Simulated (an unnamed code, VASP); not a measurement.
## One calculation of NbTe, two programs

```
CELL_PARAMETERS angstrom
0.00000 3.12517 3.12517
3.12517 0.00000 3.12517
3.12517 3.12517 0.00000
ATOMIC_POSITIONS crystal
Nb 0.00000 0.00000 0.00000
Te 0.25000 0.25000 0.25000
```

Alike in both runs: task single point; functional PBE; k mesh 10 × 10 × 10; occupations gaussian, width 0.05 eV; collinear spin.

|  | VASP | unnamed code |
| --- | --- | --- |
| version | VASP 6.6.1 | unnamed code |
| potentials or method | VASP PAW PBE potentials, release 64 (Nb_sv, Te) | scalar-relativistic, plane waves, PAW |
| plane-wave cutoff (eV) | 520 | 420 |
| valence electrons in the cell | 19 | 29 |

The unnamed code gave:

| Property | Result |
| --- | --- |
| pressure (GPa) | 3.7 |
| net moment per atom (μB) | 1.04 |
| size of the moment on the site where the two differ most (μB) | 1.39 |

**Question.** What did VASP give for the same quantities?

**Answer.** Pressure (GPa): 3.5; net moment per atom (μB): 1.04; size of the moment on the site where the two differ most (μB): 1.51.

Site moments also hang on the region over which each program counts them. VASP's potentials hold 19 valence electrons a cell and the unnamed code's 29, so a difference there can come from the potentials and not from the codes.

Neither program's run includes spin-orbit coupling.
